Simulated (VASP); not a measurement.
# Hf2ZrC3 (P3m1) in VASP: further runs

Hf2ZrC3 is run at these levels: PBE; tasks: single point.

Everything below comes from runs of VASP 6.6.1. Logs are shortened: lines on timing, memory, paths and dates and some standing lists are left out, and cuts for length are marked.

**1. The cell of the first run**

The structure is trigonal, space group P3m1 (No. 156). The conventional cell has a = 3.264 Å, b = 3.264 Å, c = 8.494 Å, α = 90.00°, β = 90.00°, γ = 120.00°. Within 3.0 Å of Zr (site symmetry 3m) lie 3 C at 2.25 Å. Hf (site symmetry 3m) has 6 C at 2.40 to 2.43 Å and 7 Hf at 3.11 to 3.26 Å and 3 Zr at 3.33 Å within 3.4 Å. Hf (site symmetry 3m) has 9 C at 2.35 to 2.49 Å and 7 Hf at 3.11 to 3.26 Å and 3 Zr at 3.24 Å within 3.3 Å. Within 3.1 Å of C (site symmetry 3m) lie 3 Zr at 2.25 Å and 3 Hf at 2.35 Å and 1 C at 3.03 Å. C (site symmetry 3m) has 3 C at 1.88 Å and 6 Hf at 2.40 to 2.49 Å within 2.5 Å. C (site symmetry 3m) has 3 C at 1.88 Å and 6 Hf at 2.43 to 2.46 Å within 2.5 Å.

The cell was generated, and may not be a known phase.

**2. Single point, PBE**

INCAR

```
PREC = Accurate
ENCUT = 600
EDIFF = 1E-6
ISMEAR = 0
SIGMA = 0.2
LREAL = False
LASPH = True
NELM = 120
ALGO = Normal
ISIF = 2
LWAVE = False
LCHARG = False
GGA = PE
NBANDS = 31
GGA_COMPAT = False
```

KPOINTS

```
regular mesh
0
Gamma
  5 5 3
```

POSCAR

```
Hf2ZrC3
1.0
    3.2635232654      0.0000000000      0.0000000000
   -1.6317616327      2.8262940536      0.0000000000
    0.0000000000      0.0000000000      8.4938763165
Zr Hf C
1 2 3
Direct
    0.0000000000      0.0000000000      0.9781496278
    0.6666666667      0.3333333333      0.6551268934
    0.6666666667      0.3333333333      0.2885819296
    0.3333333333      0.6666666667      0.1236836329
    0.3333333333      0.6666666667      0.4804509340
    0.0000000000      0.0000000000      0.4740080223
```

Potentials or basis: VASP PAW PBE potentials, release 64 (Zr_sv, Hf_pv, C).

On the command line:

```sh
$ cat potpaw_PBE.64/Zr_sv/POTCAR potpaw_PBE.64/Hf_pv/POTCAR potpaw_PBE.64/C/POTCAR > POTCAR
$ mpirun -np 1 vasp_std > vasp.out
```

OUTCAR:

```text
PREC = Accurate
   ENCUT = 600
   EDIFF = 1E-6
   ISMEAR = 0
   LREAL = False
   LASPH = True
   NELM = 120
   ISIF = 2
   GGA = PE

 ion  position               nearest neighbor table
   1  0.000  0.000  0.978-   4 2.25   4 2.25   4 2.25   3 3.24   3 3.24   3 3.24   2 3.33   2 3.33
                             2 3.33
   2  0.667  0.333  0.655-   5 2.40   5 2.40   5 2.40   6 2.43   6 2.43   6 2.43   3 3.11   1 3.33
                             1 3.33   1 3.33
   3  0.667  0.333  0.289-   4 2.35   4 2.35   4 2.35   6 2.46   6 2.46   6 2.46   5 2.49   5 2.49
                             5 2.49   2 3.11   1 3.24   1 3.24   1 3.24
   4  0.333  0.667  0.124-   1 2.25   1 2.25   1 2.25   3 2.35   3 2.35   3 2.35
   5  0.333  0.667  0.480-   6 1.88   6 1.88   6 1.88   2 2.40   2 2.40   2 2.40   3 2.49   3 2.49
                             3 2.49
   6  0.000  0.000  0.474-   5 1.88   5 1.88   5 1.88   2 2.43   2 2.43   2 2.43   3 2.46   3 2.46
                             3 2.46

  LATTYP: Found a hexagonal cell.
 ALAT       =     3.2635232654
 C/A-ratio  =     2.6026706800

  Lattice vectors:

 A1 = (   3.2635232654,   0.0000000000,   0.0000000000)
 A2 = (  -1.6317616327,   2.8262940536,   0.0000000000)
 A3 = (   0.0000000000,   0.0000000000,   8.4938763165)

Analysis of symmetry for initial positions (statically):
=====================================================================
 Subroutine PRICEL returns:
 Original cell was already a primitive cell.

 Routine SETGRP: Setting up the symmetry group for a
 hexagonal supercell.

 Subroutine GETGRP returns: Found  6 space group operations
 (whereof  6 operations were pure point group operations)
 out of a pool of 24 trial point group operations.

The static configuration has the point symmetry C_3v.

Analysis of symmetry for dynamics (positions and initial velocities):
=====================================================================
 Subroutine PRICEL returns:
 Original cell was already a primitive cell.

 Routine SETGRP: Setting up the symmetry group for a
 hexagonal supercell.

 Subroutine GETGRP returns: Found  6 space group operations
 (whereof  6 operations were pure point group operations)
 out of a pool of 24 trial point group operations.

The dynamic configuration has the point symmetry C_3v.

 Subroutine INISYM returns: Found  6 space group operations
 (whereof  6 operations are pure point group operations),
 and found     1 'primitive' translations

----------------------------------------------------------------------------------------

                                     Primitive cell

  volume of cell :      78.3448

  direct lattice vectors                    reciprocal lattice vectors
     3.263523265  0.000000000  0.000000000     0.306417304  0.176910113  0.000000000
    -1.631761633  2.826294054  0.000000000     0.000000000  0.353820226  0.000000000
     0.000000000  0.000000000  8.493876316     0.000000000  0.000000000  0.117731877

  length of vectors
     3.263523265  3.263523265  8.493876316     0.353820226  0.353820226  0.117731877

  position of ions in fractional coordinates (direct lattice)
     0.000000000  0.000000000  0.978149628
     0.666666667  0.333333333  0.655126893
     0.666666667  0.333333333  0.288581930
     0.333333333  0.666666667  0.123683633
     0.333333333  0.666666667  0.480450934
     0.000000000  0.000000000  0.474008022

  ion indices of the primitive-cell ions
   primitive index   ion index
                 1           1
                 2           2
                 3           3
                 4           4
                 5           5
                 6           6

----------------------------------------------------------------------------------------

 KPOINTS: regular mesh

Automatic generation of k-mesh.
 Grid dimensions read from file:
 generate k-points for:    5    5    3

 Generating k-lattice:

  Cartesian coordinates                     Fractional coordinates (reciprocal lattice)
     0.061283461  0.035382023  0.000000000     0.200000000  0.000000000  0.000000000
     0.000000000  0.070764045  0.000000000     0.000000000  0.200000000  0.000000000
     0.000000000  0.000000000  0.039243959     0.000000000  0.000000000  0.333333333

  Length of vectors
     0.070764045  0.070764045  0.039243959

  Shift w.r.t. Gamma in fractional coordinates (k-lattice)
     0.000000000  0.000000000  0.000000000

 Subroutine IBZKPT returns following result:
 ===========================================

 Found     12 irreducible k-points:

 Following reciprocal coordinates:
            Coordinates               Weight
  0.000000  0.000000  0.000000      1.000000
  0.200000  0.000000  0.000000      6.000000
  0.400000  0.000000  0.000000      6.000000
  0.200000  0.200000  0.000000      6.000000
  0.400000  0.200000  0.000000      6.000000
  0.000000  0.000000  0.333333      2.000000
  0.200000  0.000000  0.333333      6.000000
  0.000000  0.200000  0.333333      6.000000
  0.400000  0.000000  0.333333      6.000000
  0.000000  0.400000  0.333333      6.000000
  0.200000  0.200000  0.333333     12.000000
  0.400000  0.200000  0.333333     12.000000
   k-points           NKPTS =     12   k-points in BZ     NKDIM =     12   number of bands    NBANDS=     31
   number of dos      NEDOS =    301   number of ions     NIONS =      6
   total plane-waves  NPLWV =  54880
   dimension x,y,z NGX =    28 NGY =   28 NGZ =   70
   dimension x,y,z NGXF=    56 NGYF=   56 NGZF=  140
   ions per type =               1   2   3
   NGX,Y,Z   is equivalent  to a cutoff of  14.26, 14.26, 13.70 a.u.
   NGXF,Y,Z  is equivalent  to a cutoff of  28.53, 28.53, 27.40 a.u.
 SYSTEM =  unknown system
   PREC   = accura    normal or accurate (medium, high low for compatibility)
   ISTART =      0    job   : 0-new  1-cont  2-samecut
   ICHARG =      2    charge: 1-file 2-atom 10-const
   ISPIN  =      1    spin polarized calculation?
   LNONCOLLINEAR =      F non collinear calculations
   LSORBIT =      F    spin-orbit coupling
   LASPH  =      T    aspherical Exc in radial PAW
   ENCUT  =  600.0 eV  44.10 Ry    6.64 a.u.   6.52  6.52 16.96*2*pi/ulx,y,z
   NELM   =    120;   NELMIN=  2; NELMDL= -5     # of ELM steps
   EDIFF  = 0.1E-05   stopping-criterion for ELM
   LREAL  =      F    real-space projection
   EDIFFG = 0.1E-04   stopping-criterion for IOM
   NSW    =      0    number of steps for IOM
   IBRION =     -1    ionic relax: 0-MD 1-quasi-New 2-CG
   NFREE  =      0    steps in history (QN), initial steepest desc. (CG)
   ISIF   =      2    stress and relaxation
   ISYM   =      2    0-nonsym 1-usesym 2-fastsym
   POTIM  = 0.5000    time-step for ionic-motion
   TEBEG  =    0.0;   TEEND  =   0.0 temperature during run
   PSTRESS=    0.0 pullay stress
   NELECT =      44.0000    total number of electrons
   NUPDOWN=      -1.0000    fix difference up-down
   EMIN   =  10.00;   EMAX   =-10.00  energy-range for DOS
   EFERMI =   0.00;   METHOD = LEGACY
   ISMEAR =     0;   SIGMA  =   0.20  broadening in eV -4-tet -1-fermi 0-gaus
   EFERMI_NEDOS =   21; number of points for ismear=-14 and -15
   IALGO  =     38    algorithm
   IMIX   =      4    mixing-type and parameters
     AMIX     =   0.40;   BMIX     =  1.00
     AMIX_MAG =   1.60;   BMIX_MAG =  1.00
  volume/ion in A,a.u.               =      13.06        88.12
  Fermi-wavevector in a.u.,A,eV,Ry     =   1.350690  2.552434 24.821977  1.824364
  Thomas-Fermi vector in A             =   2.478174
   LORBIT       =      0    0 simple, 1 ext, 2 COOP (PROOUT), +10 PAW based schemes
   GGA     = PE    functional components
   LHFCALC =     F    Hartree Fock is set to
   AEXX    =    0.0000 exact exchange contribution
   IVDW    =     0    specifies the selected vdW correction
   LEPSILON=     F    determine dielectric tensor
   LRPA    =     F    only Hartree local field effects (RPA)
 non-spin polarized calculation
 Gauss-broadening in eV      SIGMA  =   0.20
  energy-cutoff  :      600.00
  volume of cell :       78.34
 maximum number of plane-waves:      2668
 NGX is ok and might be reduce to    28

 number of electron      43.9999999 magnetization

 Free energy of the ion-electron system (eV)
  ---------------------------------------------------
  ext. energy  EPLUGINS =         0.00000000
  ---------------------------------------------------
  free energy    TOTEN  =       -56.05097312 eV

  energy without entropy =      -55.99441492  energy(sigma->0) =      -56.02269402

 E-fermi :   7.7814     XC(G=0): -12.1069

 val. band max:        7.7756844146   @ k =   0.2000   0.2000   0.3333
 cond. band min:       8.1401721634   @ k =   0.2000   0.2000   0.0000
 fundamental gap:      0.3644877487
 Fermi energy:         7.7813719561

 k-point     1 :       0.0000    0.0000    0.0000
  band No.  band energies     occupation
      1     -40.6768      2.00000
      2     -23.1297      2.00000
      3     -22.7536      2.00000
      4     -22.6711      2.00000
      5     -22.6711      2.00000
      6     -22.6153      2.00000
[... 23 lines left out ...]
     30      10.6243      0.00000
     31      10.6243      0.00000

 k-point     2 :       0.2000    0.0000    0.0000
  band No.  band energies     occupation
      1     -40.6488      2.00000
      2     -23.0860      2.00000
      3     -22.8688      2.00000
      4     -22.7976      2.00000
      5     -22.7173      2.00000
      6     -22.7154      2.00000
[... 23 lines left out ...]
     30      11.9396      0.00000
     31      12.2016      0.00000

 k-point     3 :       0.4000    0.0000    0.0000
  band No.  band energies     occupation
      1     -40.6030      2.00000
      2     -23.1782      2.00000
      3     -23.0824      2.00000
      4     -22.9992      2.00000
      5     -22.7860      2.00000
      6     -22.7213      2.00000
[... 295 lines left out ...]
     30      12.5794      0.00000
     31      12.9219      0.00000

 k-point    12 :       0.4000    0.2000    0.3333
  band No.  band energies     occupation
      1     -40.5888      2.00000
      2     -23.1620      2.00000
      3     -23.0648      2.00000
      4     -22.9765      2.00000
      5     -22.9215      2.00000
      6     -22.8460      2.00000
[... 23 lines left out ...]
     30      13.0204      0.00000
     31      13.3057      0.00000

------------------------ aborting loop because EDIFF is reached ----------------------------------------

  FORCE on cell =-STRESS in cart. coord.  units (eV):
  Direction    XX          YY          ZZ          XY          YZ          ZX
  --------------------------------------------------------------------------------------
  -------------------------------------------------------------------------------------
  Total       -0.4328502     -0.4328502     -0.2827821      0.0000000      0.0000000      0.0000000
  in kB       -8.8519355     -8.8519355     -5.7829912      0.0000000      0.0000000      0.0000000
  external PRESSURE =      -7.8289541 kB  Pullay stress =       0.0000000 kB

 VOLUME and BASIS-vectors are now :
 -----------------------------------------------------------------------------
  energy-cutoff  :      600.00
  volume of cell :       78.34
      direct lattice vectors                 reciprocal lattice vectors
     3.263523265  0.000000000  0.000000000     0.306417304  0.176910113  0.000000000
    -1.631761633  2.826294054  0.000000000     0.000000000  0.353820226  0.000000000
     0.000000000  0.000000000  8.493876316     0.000000000  0.000000000  0.117731877

 POSITION                                       TOTAL-FORCE (eV/Angst)
 -----------------------------------------------------------------------------------
      0.00000      0.00000      8.30828        -0.000000     -0.000000     -0.015073
      1.63176      0.94210      5.56457         0.000000      0.000000     -0.076612
      1.63176      0.94210      2.45118         0.000000     -0.000000      0.040944
     -0.00000      1.88420      1.05055        -0.000000      0.000000      0.036746
     -0.00000      1.88420      4.08089         0.000000     -0.000000      0.004574
      0.00000      0.00000      4.02617        -0.000000      0.000000      0.009421
 -----------------------------------------------------------------------------------
    total drift:                               -0.000000     -0.000000     -0.000461

  FREE ENERGIE OF THE ION-ELECTRON SYSTEM (eV)
  ---------------------------------------------------
  free  energy   TOTEN  =       -56.0509731235 eV

  energy  without entropy=      -55.9944149201  energy(sigma->0) =      -56.02269402
```

Wall time 51 s (1 thread of Intel Xeon (Emerald Rapids), shared host); peak memory 0.24 GiB.

What came out:

```yaml
Free_energy: -56.0510 eV
Pressure: -0.8 GPa
Largest_force: 0.077 eV/Å
Band_gap_on_the_k_mesh: zero (bands 22 and 23 overlap by 0.86 eV)
```

Forces in eV/Å, atoms in the order of the input:
```
Zr   0.000  0.000 -0.015
Hf   0.000  0.000 -0.077
Hf   0.000  0.000  0.041
C    0.000  0.000  0.037
C    0.000  0.000  0.005
C    0.000  0.000  0.009
```

Levels at points of the mesh, in eV from the Fermi level:
```
           k point  band 20  band 21  band 22  band 23  band 24  band 25
(0.00, 0.00, 0.00)    -2.40    -0.77    -0.77    -0.43     0.94     0.94
```

Caveat: the k points lie up to 0.44 Å⁻¹ apart, too coarse for converged energies and pressures of a metal; spin-orbit coupling is left out, which moves the levels of the heavy elements.

(Continued in part 2 of 2.)

The gap in the log of VASP goes by the Fermi energy; the results here count the filled bands.